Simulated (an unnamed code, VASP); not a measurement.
## ScAl3: VASP beside the unnamed code

INCAR

```
SYSTEM = ScAl3
PREC = Accurate ; ENCUT = 520
EDIFF = 1E-6 ; ISMEAR = 0
SIGMA = 0.15 ; LREAL = .False.
LASPH = .True. ; NELM = 100
ALGO = Fast ; ISIF = 2
LWAVE = .False. ; LCHARG = .True.
GGA = PE ; LELF = .True.
LVHAR = .True. ; NBANDS = 18
```

File KPOINTS:

```
regular mesh
0
Gamma
  14 14 14
  0 0 0
```

Contents of POSCAR:

```
ScAl3
1.0
    4.1569683948     -0.4448416363     -0.4448416363
   -0.4448416363      4.1569683948     -0.4448416363
   -0.4448416363     -0.4448416363      4.1569683948
Sc Al
1 3
Direct
    0.0000000000      0.0000000000      0.0000000000
    0.5000000000      0.0000000000      0.5000000000
    0.0000000000      0.5000000000      0.5000000000
    0.5000000000      0.5000000000      0.0000000000
```

Input for the unnamed code:

```yaml
crystal:
  lattice:
    - [4.1569683948, -0.4448416363, -0.4448416363]
    - [-0.4448416363, 4.1569683948, -0.4448416363]
    - [-0.4448416363, -0.4448416363, 4.1569683948]
  atoms:
    - { symbol: Sc, position: [0.0, 0.0, 0.0] }
    - { symbol: Al, position: [0.5, 0.0, 0.5] }
    - { symbol: Al, position: [0.0, 0.5, 0.5] }
    - { symbol: Al, position: [0.5, 0.5, 0.0] }
basis:
  ecutwfc: 420
kpoints:
  mp_grid: { grid: [14, 14, 14] }
hamiltonian:
  xc: pbe
scf:
  occupations: { method: gaussian, width: 0.15 }
output:
  forces: true
  stress: true
  eigenvalues: true
```

Alike in both runs: task single point; functional PBE; k mesh 14 × 14 × 14; occupations gaussian, width 0.15 eV; no spin polarisation.

|  | VASP | unnamed code |
| --- | --- | --- |
| version | VASP 6.6.1 | unnamed code |
| potentials or method | VASP PAW PBE potentials, release 64 (Sc_sv, Al) | scalar-relativistic, plane waves, PAW |
| plane-wave cutoff (eV) | 520 | 420 |
| valence electrons in the cell | 20 | 20 |

The unnamed code gave:

* gap on the k mesh at the Fermi level (eV): none
* pressure (GPa): 10.4
* traceless stress, the component that is largest in VASP (GPa): 11.41

**Question.** What did VASP give for the same quantities?

**Answer.** gap on the k mesh at the Fermi level (eV): none; pressure (GPa): 10.4; traceless stress, the component that is largest in VASP (GPa): 11.42.

A gap of «none» marks a metal or a gap that the smearing closes.

Time and hardware:

- unnamed code: 13 s of wall time on 1 thread of an Arm Neoverse V2, started by `dft run input.yaml --threads 1 --pin off --max-ram 2560MiB --backend cpu --events-out ev --progress --plain --runs-dir out`.

Each time is that of a single run on a shared host, so it is rough. A time includes anything else that the run computed. The unnamed code was a development build.
